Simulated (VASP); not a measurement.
# WSe2 in VASP: single point with PBEsol+D4

Aim: the single point of WSe2 with PBEsol+D4.

All numbers are computed with VASP 6.6.1; they aren't measurements. Logs are shortened: lines on timing, memory, paths and dates and some standing lists are left out, and cuts for length are marked.

## Step 1: The cell of the first run

The cell holds a sheet with vacuum, 3 atoms: a = 3.250 Å, b = 3.250 Å, c = 30.520 Å, α = 90.00°, β = 90.00°, γ = 120.00°.

## Step 2: Single point, PBEsol+D4

Contents of INCAR:

```
ALGO = Normal
DIPOL = 0.5 0.5 0.284
EDIFF = 1E-6
ENCUT = 400
GGA = PS
GGA_COMPAT = False
IDIPOL = 3
ISIF = 2
ISMEAR = 0
IVDW = 13
LASPH = True
LCHARG = False
LDIPOL = True
LREAL = False
LWAVE = False
NBANDS = 20
NELM = 120
NELMDL = -8
PREC = Accurate
SIGMA = 0.03
```

Contents of KPOINTS:

```
k-points
0
Gamma
  12 12 1
```

Contents of POSCAR:

```
WSe2
1.0
    3.2499138610      0.0000000000      0.0000000000
   -1.6249569305      2.8145079637      0.0000000000
    0.0000000000      0.0000000000     30.5199999966
Se W
2 1
Direct
    0.6666666667      0.3333333333      0.2294236848
    0.6666666667      0.3333333333      0.3393836547
    0.3333333333      0.6666666667      0.2844036698
```

Potentials or basis: VASP PAW PBE potentials, release 64 (Se, W_sv).

Run with:

```
$ cat potpaw_PBE.64/Se/POTCAR potpaw_PBE.64/W_sv/POTCAR > POTCAR
$ mpirun -np 1 vasp_std > vasp.out
```

OUTCAR:

```text
EDIFF = 1E-6
   ENCUT = 400
   GGA = PS
   ISIF = 2
   ISMEAR = 0
   IVDW = 13
   LASPH = True
   LREAL = False
   NELM = 120
   NELMDL = -8
   PREC = Accurate

 ion  position               nearest neighbor table
   1  0.667  0.333  0.229-   3 2.52   3 2.52   3 2.52
   2  0.667  0.333  0.339-   3 2.52   3 2.52   3 2.52
   3  0.333  0.667  0.284-   2 2.52   2 2.52   2 2.52   1 2.52   1 2.52   1 2.52

  LATTYP: Found a hexagonal cell.
 ALAT       =     3.2499138610
 C/A-ratio  =     9.3910181322

  Lattice vectors:

 A1 = (   3.2499138610,   0.0000000000,   0.0000000000)
 A2 = (  -1.6249569305,   2.8145079637,   0.0000000000)
 A3 = (   0.0000000000,   0.0000000000,  30.5199999966)

Analysis of symmetry for initial positions (statically):
=====================================================================
 Subroutine PRICEL returns:
 Original cell was already a primitive cell.

 Routine SETGRP: Setting up the symmetry group for a
 hexagonal supercell.

 Subroutine GETGRP returns: Found 12 space group operations
 (whereof  6 operations were pure point group operations)
 out of a pool of 24 trial point group operations.

The static configuration has the point symmetry C_3v.
 The point group associated with its full space group is D_3h.

Analysis of symmetry for dynamics (positions and initial velocities):
=====================================================================
 Subroutine PRICEL returns:
 Original cell was already a primitive cell.

 Routine SETGRP: Setting up the symmetry group for a
 hexagonal supercell.

 Subroutine GETGRP returns: Found 12 space group operations
 (whereof  6 operations were pure point group operations)
 out of a pool of 24 trial point group operations.

The dynamic configuration has the point symmetry C_3v.
 The point group associated with its full space group is D_3h.

 Subroutine INISYM returns: Found 12 space group operations
 (whereof  6 operations are pure point group operations),
 and found     1 'primitive' translations

----------------------------------------------------------------------------------------

                                     Primitive cell

  volume of cell :     279.1636

  direct lattice vectors                    reciprocal lattice vectors
     3.249913861  0.000000000  0.000000000     0.307700463  0.177650945  0.000000000
    -1.624956931  2.814507964  0.000000000     0.000000000  0.355301890  0.000000000
     0.000000000  0.000000000 30.519999997     0.000000000  0.000000000  0.032765400

  length of vectors
     3.249913861  3.249913861 30.519999997     0.355301890  0.355301890  0.032765400

  position of ions in fractional coordinates (direct lattice)
     0.666666667  0.333333333  0.229423685
     0.666666667  0.333333333  0.339383655
     0.333333333  0.666666667  0.284403670

  ion indices of the primitive-cell ions
   primitive index   ion index
                 1           1
                 2           2
                 3           3

----------------------------------------------------------------------------------------

 KPOINTS: k-points

Automatic generation of k-mesh.
 Grid dimensions read from file:
 generate k-points for:   12   12    1

 Generating k-lattice:

  Cartesian coordinates                     Fractional coordinates (reciprocal lattice)
     0.025641705  0.014804245  0.000000000     0.083333333  0.000000000  0.000000000
     0.000000000  0.029608491  0.000000000     0.000000000  0.083333333  0.000000000
     0.000000000  0.000000000  0.032765400     0.000000000  0.000000000  1.000000000

  Length of vectors
     0.029608491  0.029608491  0.032765400

  Shift w.r.t. Gamma in fractional coordinates (k-lattice)
     0.000000000  0.000000000  0.000000000

 Subroutine IBZKPT returns following result:
 ===========================================

 Found     19 irreducible k-points:

 Following reciprocal coordinates:
            Coordinates               Weight
  0.000000  0.000000  0.000000      1.000000
  0.083333  0.000000  0.000000      6.000000
  0.166667  0.000000  0.000000      6.000000
  0.250000  0.000000  0.000000      6.000000
  0.333333  0.000000  0.000000      6.000000
  0.416667  0.000000  0.000000      6.000000
[... 11 lines left out ...]
  0.333333  0.250000  0.000000     12.000000
  0.333333  0.333333  0.000000      2.000000
   k-points           NKPTS =     19   k-points in BZ     NKDIM =     19   number of bands    NBANDS=     20
   number of dos      NEDOS =    301   number of ions     NIONS =      3
   total plane-waves  NPLWV = 115200
   dimension x,y,z NGX =    24 NGY =   24 NGZ =  200
   dimension x,y,z NGXF=    48 NGYF=   48 NGZF=  400
   ions per type =               2   1
   NGX,Y,Z   is equivalent  to a cutoff of  12.28, 12.28, 10.89 a.u.
   NGXF,Y,Z  is equivalent  to a cutoff of  24.55, 24.55, 21.79 a.u.
 SYSTEM =  unknown system
   PREC   = accura    normal or accurate (medium, high low for compatibility)
   ISTART =      0    job   : 0-new  1-cont  2-samecut
   ICHARG =      2    charge: 1-file 2-atom 10-const
   ISPIN  =      1    spin polarized calculation?
   LNONCOLLINEAR =      F non collinear calculations
   LSORBIT =      F    spin-orbit coupling
   LASPH  =      T    aspherical Exc in radial PAW
   ENCUT  =  400.0 eV  29.40 Ry    5.42 a.u.   5.30  5.30 49.77*2*pi/ulx,y,z
   NELM   =    120;   NELMIN=  2; NELMDL= -8     # of ELM steps
   EDIFF  = 0.1E-05   stopping-criterion for ELM
   LREAL  =      F    real-space projection
   EDIFFG = 0.1E-04   stopping-criterion for IOM
   NSW    =      0    number of steps for IOM
   IBRION =     -1    ionic relax: 0-MD 1-quasi-New 2-CG
   NFREE  =      0    steps in history (QN), initial steepest desc. (CG)
   ISIF   =      2    stress and relaxation
   ISYM   =      2    0-nonsym 1-usesym 2-fastsym
   POTIM  = 0.5000    time-step for ionic-motion
   TEBEG  =    0.0;   TEEND  =   0.0 temperature during run
   PSTRESS=    0.0 pullay stress
   NELECT =      26.0000    total number of electrons
   NUPDOWN=      -1.0000    fix difference up-down
   EMIN   =  10.00;   EMAX   =-10.00  energy-range for DOS
   EFERMI =   0.00;   METHOD = LEGACY
   ISMEAR =     0;   SIGMA  =   0.03  broadening in eV -4-tet -1-fermi 0-gaus
   EFERMI_NEDOS =   21; number of points for ismear=-14 and -15
   IALGO  =     38    algorithm
   IMIX   =      4    mixing-type and parameters
     AMIX     =   0.40;   BMIX     =  1.00
     AMIX_MAG =   1.60;   BMIX_MAG =  1.00
  volume/ion in A,a.u.               =      93.05       627.96
  Fermi-wavevector in a.u.,A,eV,Ry     =   0.742072  1.402314  7.492342  0.550672
  Thomas-Fermi vector in A             =   1.836864
   LORBIT       =      0    0 simple, 1 ext, 2 COOP (PROOUT), +10 PAW based schemes
   GGA     = PS    functional components
   LHFCALC =     F    Hartree Fock is set to
   AEXX    =    0.0000 exact exchange contribution
   IVDW    =    13    specifies the selected vdW correction
   LEPSILON=     F    determine dielectric tensor
   LRPA    =     F    only Hartree local field effects (RPA)
 non-spin polarized calculation
 Gauss-broadening in eV      SIGMA  =   0.03
  energy-cutoff  :      400.00
  volume of cell :      279.16
 maximum number of plane-waves:      5105
 NGX is ok and might be reduce to    24

 dipolmoment           0.000000      0.000000     -0.000017 electrons x Angstroem

 number of electron      26.0000002 magnetization

 dipolmoment           0.000000      0.000000      0.000004 electrons x Angstroem

 Free energy of the ion-electron system (eV)
  ---------------------------------------------------
  ext. energy  EPLUGINS =         0.00000000
  ---------------------------------------------------
  free energy    TOTEN  =       -23.22936494 eV

  energy without entropy =      -23.22936494  energy(sigma->0) =      -23.22936494

 E-fermi :  -2.5358     XC(G=0):  -2.6842

 val. band max:       -2.7365545347   @ k =   0.3333   0.3333   0.0000
 cond. band min:      -1.0737948794   @ k =   0.1667   0.1667   0.0000
 fundamental gap:      1.6627596552
 Fermi energy:        -2.5357520504

 k-point     1 :       0.0000    0.0000    0.0000
  band No.  band energies     occupation
      1     -76.6562      2.00000
      2     -40.9375      2.00000
      3     -40.7656      2.00000
      4     -40.7656      2.00000
      5     -17.7063      2.00000
      6     -16.4053      2.00000
[... 12 lines left out ...]
     19       2.0684      0.00000
     20       2.4058      0.00000

 k-point     2 :       0.0833    0.0000    0.0000
  band No.  band energies     occupation
      1     -76.6553      2.00000
      2     -40.9340      2.00000
      3     -40.7839      2.00000
      4     -40.7698      2.00000
      5     -17.5952      2.00000
      6     -16.3490      2.00000
[... 12 lines left out ...]
     19       2.2103      0.00000
     20       2.5662      0.00000

 k-point     3 :       0.1667    0.0000    0.0000
  band No.  band energies     occupation
      1     -76.6530      2.00000
      2     -40.9244      2.00000
      3     -40.8335      2.00000
      4     -40.7815      2.00000
      5     -17.2760      2.00000
      6     -16.1876      2.00000
[... 12 lines left out ...]
     19       2.6126      0.00000
     20       2.9734      0.00000

 k-point     4 :       0.2500    0.0000    0.0000
  band No.  band energies     occupation
      1     -76.6499      2.00000
      2     -40.9113      2.00000
      3     -40.9005      2.00000
      4     -40.7973      2.00000
      5     -16.7939      2.00000
      6     -15.9461      2.00000
[... 314 lines left out ...]
 k-point    18 :       0.3333    0.2500    0.0000
  band No.  band energies     occupation
      1     -76.6425      2.00000
      2     -40.9864      2.00000
      3     -40.9060      2.00000
      4     -40.8801      2.00000
      5     -15.3212      2.00000
      6     -15.2166      2.00000
[... 12 lines left out ...]
     19       4.4711      0.00000
     20       5.7471      0.00000

 k-point    19 :       0.3333    0.3333    0.0000
  band No.  band energies     occupation
      1     -76.6421      2.00000
      2     -40.9654      2.00000
      3     -40.9382      2.00000
      4     -40.8784      2.00000
      5     -15.2230      2.00000
      6     -15.1637      2.00000
[... 12 lines left out ...]
     19       3.8583      0.00000
     20       5.9830      0.00000

------------------------ aborting loop because EDIFF is reached ----------------------------------------

 vacuum level on the upper side and lower side of the slab       (xc-potential included)        -0.008        -0.009

  DFT-D4 for vdW energy calculation

  Edisp (eV):   -0.58293

  FORCE on cell =-STRESS in cart. coord.  units (eV):
  Direction    XX          YY          ZZ          XY          YZ          ZX
  --------------------------------------------------------------------------------------
  -------------------------------------------------------------------------------------
  Total       0.13004     0.13004     0.18892     0.00000    -0.00000     0.00000
  in kB       0.74631     0.74631     1.08423     0.00000    -0.00000     0.00000
  external pressure =        0.86 kB  Pullay stress =        0.00 kB

 VOLUME and BASIS-vectors are now :
 -----------------------------------------------------------------------------
  energy-cutoff  :      400.00
  volume of cell :      279.16
      direct lattice vectors                 reciprocal lattice vectors
     3.249913861  0.000000000  0.000000000     0.307700463  0.177650945  0.000000000
    -1.624956931  2.814507964  0.000000000     0.000000000  0.355301890  0.000000000
     0.000000000  0.000000000 30.519999997     0.000000000  0.000000000  0.032765400

 POSITION                                       TOTAL-FORCE (eV/Angst)
 -----------------------------------------------------------------------------------
      1.62496      0.93817      7.00201        -0.000000      0.000000     -0.061856
      1.62496      0.93817     10.35799         0.000000     -0.000000      0.061856
     -0.00000      1.87634      8.68000        -0.000000      0.000000     -0.000000
 -----------------------------------------------------------------------------------
    total drift:                                0.000000     -0.000000      0.000193

  FREE ENERGIE OF THE ION-ELECTRON SYSTEM (eV)
  ---------------------------------------------------
  free  energy   TOTEN  =       -23.8122994342 eV

  energy  without entropy=      -23.8122994342  energy(sigma->0) =      -23.81229943

 vacuum level on the upper side and lower side of the slab         2.372         2.372
```

Wall time 2.3 min (1 thread of Intel Xeon 8481C, shared host); peak memory 0.36 GiB.

What came out:

```yaml
Free_energy: -23.8123 eV
Largest_force: 0.062 eV/Å
Band_gap_on_the_k_mesh: 1.66 eV (least direct gap 1.77 eV)
Dispersion_energy_per_atom: -0.194 eV
```

Forces on the atoms (eV/Å):
```
Se   0.000  0.000 -0.062
Se   0.000  0.000  0.062
W    0.000  0.000  0.000
```

Caveat: the PAW data sets were made with another functional, which shifts forces and pressure a little; spin-orbit coupling is left out, which moves the levels of the heavy elements.
